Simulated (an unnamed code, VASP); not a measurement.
Two plane-wave programs on Cs2Cl3

```
CELL_PARAMETERS angstrom
5.97129 0.00000 0.00000
-2.98564 5.17129 0.00000
0.00000 0.00000 7.15943
ATOMIC_POSITIONS crystal
Cs 0.33333 0.66667 0.22163
Cs 0.66667 0.33333 0.77837
Cl 0.00000 0.00000 0.00000
Cl 0.33333 0.66667 0.72035
Cl 0.66667 0.33333 0.27965
```

Alike in both runs: functional PBE; k mesh 6 × 6 × 6; occupations gaussian, width 0.1 eV; no spin polarisation.

The unnamed code relaxed the structure, and its values are those at the end. VASP's run is a single point on that final structure, the one shown.

|  | VASP | unnamed code |
| --- | --- | --- |
| version | VASP 6.6.1 | unnamed code |
| potentials or method | VASP PAW PBE potentials, release 64 (Cs_sv, Cl) | scalar-relativistic, plane waves, PAW |
| plane-wave cutoff (eV) | 520 | 420 |
| valence electrons in the cell | 39 | 39 |

|  | VASP | unnamed code | unnamed code less VASP |
| --- | --- | --- | --- |
| gap on the k mesh at the Fermi level (eV) | none | none | - |
| pressure (GPa) | 0.0 | 0.0 | 0.00 |
| rms of the force components (eV/Å) | 0.005 | 0.005 | -0.0004 |

A gap of «none» marks a metal or a gap that the smearing closes. The functional is the same, so the differences come from potentials, cutoffs and numerics.

Spin-orbit coupling is off throughout.

Run times:

|  | unnamed code | VASP |
| --- | --- | --- |
| wall time | 18 s | not given |
| run on | 1 thread | 1 core |
| processor | AMD EPYC 9B45 (Zen 5) | Intel Xeon Platinum 8375C (Ice Lake) |
| launch command | `dft run input.yaml --threads 1 --pin off --max-ram 2560MiB --backend cpu --events-out ev --progress --plain --runs-dir out` | `mpirun -np 1 vasp_std > vasp.out` |

Each run was timed once on a shared host, so it is rough. The unnamed code's time covers its whole relaxation, of 5 steps. The unnamed code was a development build.
